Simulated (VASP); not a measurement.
Input of a VASP 6.6.1 run:

The input INCAR:

```
SYSTEM = Sr2Ga
PREC = Accurate ; ENCUT = 520
EDIFF = 1E-6 ; ISMEAR = 0
SIGMA = 0.1 ; LREAL = .False.
LASPH = .True. ; NELM = 100
ALGO = Normal ; ISIF = 2
LWAVE = .False. ; LCHARG = .True.
GGA = PE ; LELF = .True.
LVHAR = .True. ; NBANDS = 24
```

The input KPOINTS:

```
Automatic mesh
0
Gamma
  6 6 4
  0 0 0
```

Contents of POSCAR:

```
Sr2Ga
1.0
    3.8348464200      0.0000000000      0.0000000000
   -1.9174232100      3.3210744200      0.0000000000
    0.0000000000      0.0000000000      5.2126723800
Sr Ga
2 1
Direct
    0.3333333300      0.6666666700      0.2500000000
    0.6666666700      0.3333333300      0.7500000000
    0.0000000000      0.0000000000      0.0000000000
```

Potentials or basis: VASP PAW PBE potentials, release 64 (Sr_sv, Ga_d).

The run is started by

```bash
$ cat potpaw_PBE.64/Sr_sv/POTCAR potpaw_PBE.64/Ga_d/POTCAR > POTCAR
$ mpirun -np 1 vasp_std > vasp.out
```

Problem. Estimate the largest force.

Solution. 4.911 eV/Å.

Problem. Predict the pressure.

Solution. 45.0 GPa.

Stress tensor (GPa, compression positive):
```
49.25  0.00  0.00
 0.00 49.25  0.00
 0.00  0.00 36.38
```

Caveat: the stress differs along the axes, from 36 to 49 GPa; forces of over 1 eV/Å act on the atoms, so gaps and moduli don't describe the material at rest.

Timing: the PBE single point behind this (3 atoms in its input) took 70 s (wall time) on one MPI rank of virtual AMD Turin. The host was shared with other jobs, which can slow a run.
